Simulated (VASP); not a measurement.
# In (I4/mmm) in VASP: further runs

In is run at these levels: LDA; tasks: relaxation of cell and atoms, single point.

Everything below comes from runs of VASP 6.6.1. Logs are shortened: lines on timing, memory, paths and dates and some standing lists are left out, and cuts for length are marked.

## (1) The cell of the first run

It takes space group I4/mmm (No. 139, tetragonal). The conventional cell has a = 3.251 Å, b = 3.251 Å, c = 4.947 Å, α = 90.00°, β = 90.00°, γ = 90.00°. Within 4.3 Å of In (site symmetry 4/mmm) lie 12 In at 3.25 to 3.38 Å.

## (2) Relaxation of cell and atoms, LDA

Contents of INCAR:

```
  PREC = Accurate
  ENCUT = 500
  EDIFF = 1E-7
  ISMEAR = -1
  SIGMA = 0.1
  LREAL = F
  LASPH = T
  NELM = 120
  ALGO = Normal
  ISIF = 3
  LWAVE = F
  LCHARG = F
  GGA = CA
  IBRION = 2
  NSW = 80
  EDIFFG = -0.01
  GGA_COMPAT = F
  NELMIN = 4
```

Contents of KPOINTS:

```
regular mesh
0
Gamma
  10 10 10
```

Contents of POSCAR:

```
In
1.0
   -1.6254700000      1.6254700000      2.4737000000
    1.6254700000     -1.6254700000      2.4737000000
    1.6254700000      1.6254700000     -2.4737000000
In
1
Direct
    0.0000000000      0.0000000000      0.0000000000
```

Potentials or basis: VASP PAW LDA potentials, release 64 (In_d).

Launch:

```
$ cat potpaw_LDA.64/In_d/POTCAR > POTCAR
$ mpirun -np 1 vasp_std > vasp.out
```

OUTCAR:

```text
PREC = Accurate
   ENCUT = 500
   EDIFF = 1E-7
   ISMEAR = -1
   LREAL = F
   LASPH = T
   NELM = 120
   ISIF = 3
   GGA = CA
   IBRION = 2
   NSW = 80
   EDIFFG = -0.01
   NELMIN = 4

 ion  position               nearest neighbor table
   1  0.000  0.000  0.000-

  LATTYP: Found a body centered tetragonal cell.
 ALAT       =     3.2509400000
 C/A-ratio  =     1.5218367611

  Lattice vectors:

 A1 = (  -1.6254700000,   1.6254700000,   2.4737000000)
 A2 = (   1.6254700000,  -1.6254700000,   2.4737000000)
 A3 = (   1.6254700000,   1.6254700000,  -2.4737000000)

Analysis of symmetry for initial positions (statically):
=====================================================================
 Subroutine PRICEL returns:
 Original cell was already a primitive cell.

 Routine SETGRP: Setting up the symmetry group for a
 body centered tetragonal supercell.

 Subroutine GETGRP returns: Found 16 space group operations
 (whereof 16 operations were pure point group operations)
 out of a pool of 16 trial point group operations.

The static configuration has the point symmetry D_4h.

Analysis of symmetry for dynamics (positions and initial velocities):
=====================================================================
 Subroutine PRICEL returns:
 Original cell was already a primitive cell.

 Routine SETGRP: Setting up the symmetry group for a
 body centered tetragonal supercell.

 Subroutine GETGRP returns: Found 16 space group operations
 (whereof 16 operations were pure point group operations)
 out of a pool of 16 trial point group operations.

The dynamic configuration has the point symmetry D_4h.

 Subroutine INISYM returns: Found 16 space group operations
 (whereof 16 operations are pure point group operations),
 and found     1 'primitive' translations

----------------------------------------------------------------------------------------

                                     Primitive cell

  volume of cell :      26.1436

  direct lattice vectors                    reciprocal lattice vectors
    -1.625470000  1.625470000  2.473700000     0.000000000  0.307603339  0.202126369
     1.625470000 -1.625470000  2.473700000     0.307603339  0.000000000  0.202126369
     1.625470000  1.625470000 -2.473700000     0.307603339  0.307603339  0.000000000

  length of vectors
     3.376906444  3.376906444  3.376906444     0.368069129  0.368069129  0.435016814

  position of ions in fractional coordinates (direct lattice)
     0.000000000  0.000000000  0.000000000

  ion indices of the primitive-cell ions
   primitive index   ion index
                 1           1

----------------------------------------------------------------------------------------

 KPOINTS: regular mesh

Automatic generation of k-mesh.
 Grid dimensions read from file:
 generate k-points for:   10   10   10

 Generating k-lattice:

  Cartesian coordinates                     Fractional coordinates (reciprocal lattice)
     0.000000000  0.030760334  0.020212637     0.100000000  0.000000000  0.000000000
     0.030760334  0.000000000  0.020212637     0.000000000  0.100000000  0.000000000
     0.030760334  0.030760334  0.000000000     0.000000000  0.000000000  0.100000000

  Length of vectors
     0.036806913  0.036806913  0.043501681

  Shift w.r.t. Gamma in fractional coordinates (k-lattice)
     0.000000000  0.000000000  0.000000000

 Subroutine IBZKPT returns following result:
 ===========================================

 Found    102 irreducible k-points:

 Following reciprocal coordinates:
            Coordinates               Weight
  0.000000  0.000000  0.000000      1.000000
  0.100000  0.000000 -0.000000      8.000000
  0.200000  0.000000 -0.000000      8.000000
  0.300000  0.000000  0.000000      8.000000
  0.400000  0.000000  0.000000      8.000000
  0.500000  0.000000 -0.000000      4.000000
[... 16 lines left out ...]
  0.300000  0.300000 -0.000000      8.000000
  0.400000  0.300000  0.000000     16.000000
 [... further k-points ...]
   k-points           NKPTS =    102   k-points in BZ     NKDIM =    102   number of bands    NBANDS=     10
   number of dos      NEDOS =    301   number of ions     NIONS =      1
   total plane-waves  NPLWV =  21952
   dimension x,y,z NGX =    28 NGY =   28 NGZ =   28
   dimension x,y,z NGXF=    56 NGYF=   56 NGZF=   56
   ions per type =               1
   NGX,Y,Z   is equivalent  to a cutoff of  13.78, 13.78, 13.78 a.u.
   NGXF,Y,Z  is equivalent  to a cutoff of  27.57, 27.57, 27.57 a.u.
 SYSTEM =  unknown system
   PREC   = accura    normal or accurate (medium, high low for compatibility)
   ISTART =      0    job   : 0-new  1-cont  2-samecut
   ICHARG =      2    charge: 1-file 2-atom 10-const
   ISPIN  =      1    spin polarized calculation?
   LNONCOLLINEAR =      F non collinear calculations
   LSORBIT =      F    spin-orbit coupling
   LASPH  =      T    aspherical Exc in radial PAW
   ENCUT  =  500.0 eV  36.75 Ry    6.06 a.u.   6.16  6.16  6.16*2*pi/ulx,y,z
   NELM   =    120;   NELMIN=  4; NELMDL= -5     # of ELM steps
   EDIFF  = 0.1E-06   stopping-criterion for ELM
   LREAL  =      F    real-space projection
   EDIFFG = -.1E-01   stopping-criterion for IOM
   NSW    =     80    number of steps for IOM
   IBRION =      2    ionic relax: 0-MD 1-quasi-New 2-CG
   NFREE  =      1    steps in history (QN), initial steepest desc. (CG)
   ISIF   =      3    stress and relaxation
   ISYM   =      2    0-nonsym 1-usesym 2-fastsym
   POTIM  = 0.5000    time-step for ionic-motion
   TEBEG  =    0.0;   TEEND  =   0.0 temperature during run
   PSTRESS=    0.0 pullay stress
   NELECT =      13.0000    total number of electrons
   NUPDOWN=      -1.0000    fix difference up-down
   EMIN   =  10.00;   EMAX   =-10.00  energy-range for DOS
   EFERMI =   0.00;   METHOD = LEGACY
   ISMEAR =    -1;   SIGMA  =   0.10  broadening in eV -4-tet -1-fermi 0-gaus
   EFERMI_NEDOS =   21; number of points for ismear=-14 and -15
   IALGO  =     38    algorithm
   IMIX   =      4    mixing-type and parameters
     AMIX     =   0.40;   BMIX     =  1.00
     AMIX_MAG =   1.60;   BMIX_MAG =  1.00
  volume/ion in A,a.u.               =      26.14       176.43
  Fermi-wavevector in a.u.,A,eV,Ry     =   1.296983  2.450943 22.887245  1.682165
  Thomas-Fermi vector in A             =   2.428405
   LORBIT       =      0    0 simple, 1 ext, 2 COOP (PROOUT), +10 PAW based schemes
   GGA     = CA    functional components
   LHFCALC =     F    Hartree Fock is set to
   AEXX    =    0.0000 exact exchange contribution
   IVDW    =     0    specifies the selected vdW correction
   LEPSILON=     F    determine dielectric tensor
   LRPA    =     F    only Hartree local field effects (RPA)
 conjugate gradient relaxation of ions
 non-spin polarized calculation
  energy-cutoff  :      500.00
  volume of cell :       26.14
 maximum number of plane-waves:       680
 NGX is ok and might be reduce to    28

--------------------------------------- Ionic step        1  -------------------------------------------

 number of electron      13.0000006 magnetization

 Free energy of the ion-electron system (eV)
  ---------------------------------------------------
  ext. energy  EPLUGINS =         0.00000000
  ---------------------------------------------------
  free energy    TOTEN  =        -3.21690495 eV

  energy without entropy =       -3.20316708  energy(sigma->0) =       -3.21003602

------------------------ aborting loop because EDIFF is reached ----------------------------------------

  FORCE on cell =-STRESS in cart. coord.  units (eV):
  Direction    XX          YY          ZZ          XY          YZ          ZX
  --------------------------------------------------------------------------------------
  -------------------------------------------------------------------------------------
  Total       -0.3118242     -0.3118242     -0.6335514      0.0000000     -0.0000000      0.0000000
  in kB      -19.1097718    -19.1097718    -38.8264336      0.0000000     -0.0000000      0.0000000
  external PRESSURE =     -25.6819924 kB  Pullay stress =       0.0000000 kB
[... 265 lines left out ...]
  energy  without entropy=       -3.2302508985  energy(sigma->0) =       -3.23464014

--------------------------------------- Ionic step        9  -------------------------------------------

 number of electron      12.9999999 magnetization

 Free energy of the ion-electron system (eV)
  ---------------------------------------------------
  ext. energy  EPLUGINS =         0.00000000
  ---------------------------------------------------
  free energy    TOTEN  =        -3.23906359 eV

  energy without entropy =       -3.23031296  energy(sigma->0) =       -3.23468828

 E-fermi :   7.8970     XC(G=0): -10.8147

 val. band max:        7.8183763260   @ k =  -0.4000   0.4000   0.3000
 cond. band min:       8.0711695288   @ k =  -0.3000   0.5000   0.3000
 fundamental gap:      0.2527932028
 Fermi energy:         7.8969793610

 k-point     1 :       0.0000    0.0000    0.0000
  band No.  band energies     occupation
      1      -6.6997      2.00000
      2      -6.6997      2.00000
      3      -6.6980      2.00000
      4      -6.4939      2.00000
      5      -6.4926      2.00000
      6      -2.0692      2.00000
      7      18.9204      0.00000
      8      18.9229      0.00000
      9      18.9229      0.00000
     10      19.6631      0.00000
[... 287 lines left out ...]
 k-point    24 :       0.4000    0.3000    0.0000
  band No.  band energies     occupation
      1      -6.8190      2.00000
      2      -6.6360      2.00000
      3      -6.4740      2.00000
      4      -6.4638      2.00000
      5      -6.3313      2.00000
      6       5.0821      2.00000
      7       6.3106      2.00000
      8       8.9788      0.00004
      9      13.7254      0.00000
     10      16.6527      0.00000

 [... further k-points ...]

------------------------ aborting loop because EDIFF is reached ----------------------------------------

  FORCE on cell =-STRESS in cart. coord.  units (eV):
  Direction    XX          YY          ZZ          XY          YZ          ZX
  --------------------------------------------------------------------------------------
  -------------------------------------------------------------------------------------
  Total       -0.0027846     -0.0027846      0.0028079      0.0000000      0.0000000      0.0000000
  in kB       -0.1810381     -0.1810381      0.1825528      0.0000000      0.0000000      0.0000000
  external PRESSURE =      -0.0598411 kB  Pullay stress =       0.0000000 kB
[... 16 lines left out ...]
  FREE ENERGIE OF THE ION-ELECTRON SYSTEM (eV)
  ---------------------------------------------------
  free  energy   TOTEN  =        -3.2390635918 eV

  energy  without entropy=       -3.2303129583  energy(sigma->0) =       -3.23468828

 reached required accuracy - stopping structural energy minimisation
```

Run time: 2.2 min. Hardware: 1 thread of Intel Xeon 8481C, shared host; peak memory 0.16 GiB.

Results:

| Item | Value |
| --- | --- |
| Free energy | -3.2391 eV |
| Relaxed volume | 24.64 Å³/atom |
| Relaxed cell | a = 3.266 Å, b = 3.266 Å, c = 3.266 Å, α = 119.97°, β = 119.97°, γ = 90.05° |
| Space group after relaxing (to 0.1 Å) | Fm-3m (No. 225) |
| Energy gained by relaxing | 22.2 meV/atom |
| Ionic steps | 9 |
| Pressure after relaxing | 0.0 GPa |
| Band gap on the k mesh | zero (an odd number of electrons rules out a gap without spin polarisation) |

Step by step:
| step | energy change (eV) | largest force (eV/Å) | pressure (GPa) | volume (Å³) |
| --- | --- | --- | --- | --- |
| 1 | 0.0000 | 0.0000 | -2.57 | 26.14 |
| 2 | -0.0162 | 0.0000 | 0.12 | 24.59 |
| 3 | -0.0163 | 0.0000 | 0.28 | 24.50 |
| 4 | -0.0190 | 0.0000 | 0.24 | 24.52 |
| 5 | -0.0221 | 0.0000 | 0.21 | 24.55 |
| 6 | -0.0221 | 0.0000 | 0.19 | 24.55 |
| 7 | -0.0221 | 0.0000 | 0.20 | 24.55 |
| 8 | -0.0221 | 0.0000 | -0.16 | 24.71 |
| 9 | -0.0222 | 0.0000 | -0.01 | 24.64 |

Final structure:
```
CELL_PARAMETERS angstrom
-1.63372 1.63372 2.30824
1.63372 -1.63372 2.30824
1.63372 1.63372 -2.30824
ATOMIC_POSITIONS crystal
In 0.00000 0.00000 0.00000
```

Caveat: spin-orbit coupling is left out, which moves the levels of the heavy elements. LDA usually gives volumes a few per cent too small.

## (3) Single point, LDA

This run uses another cell than the first one, of 24.61 Å³/atom.

Contents of INCAR:

```
ALGO = Normal ; EDIFF = 1E-6
ENCUT = 500 ; GGA = CA
GGA_COMPAT = F ; ISIF = 2
ISMEAR = -1 ; LASPH = T
LCHARG = F ; LREAL = F
LWAVE = F ; NBANDS = 12
NELM = 120 ; PREC = Accurate
SIGMA = 0.1
```

Contents of KPOINTS:

```
k-points
0
Gamma
  10 10 10
```

Contents of POSCAR:

```
In
1.0
   -1.6320663783      1.6320663783      2.3096683518
    1.6320663783     -1.6320663783      2.3096683518
    1.6320663783      1.6320663783     -2.3096683518
In
1
Direct
    0.0000000000      0.0000000000      0.0000000000
```

Potentials or basis: VASP PAW LDA potentials, release 64 (In_d).

Launch:

```
$ cat potpaw_LDA.64/In_d/POTCAR > POTCAR
$ mpirun -np 1 vasp_std > vasp.out
```

It took 11 s on 1 thread of Intel Xeon 8481C, shared host; peak memory 0.14 GiB.

Results (log left out):

* Free energy: -3.2384 eV
* Pressure: 0.1 GPa
* Band gap on the k mesh: zero (an odd number of electrons rules out a gap without spin polarisation)

Levels at points of the mesh, in eV from the Fermi level:
| k point | band 2 | band 3 | band 4 | band 5 | band 6 | band 7 | band 8 | band 9 | band 10 | band 11 |
| --- | --- | --- | --- | --- | --- | --- | --- | --- | --- | --- |
| (0.00, 0.00, 0.00) | -14.60 | -14.60 | -14.39 | -14.39 | -9.98 | 11.04 | 11.04 | 11.04 | 11.77 | 14.59 |
| (0.50, 0.00, 0.00) | -14.59 | -14.59 | -14.21 | -14.21 | -4.38 | -3.61 | 8.76 | 8.77 | 11.08 | 13.09 |
| (0.50, 0.50, 0.00) | -14.76 | -14.22 | -14.16 | -14.16 | -2.38 | -2.01 | 4.14 | 4.14 | 7.81 | 7.97 |
| (0.50, 0.50, 0.50) | -14.76 | -14.22 | -14.16 | -14.16 | -2.39 | -2.02 | 4.15 | 4.15 | 7.83 | 7.98 |

Caveat: spin-orbit coupling is left out, which moves the levels of the heavy elements.

The gap in the log of VASP goes by the Fermi energy; the results here count the filled bands.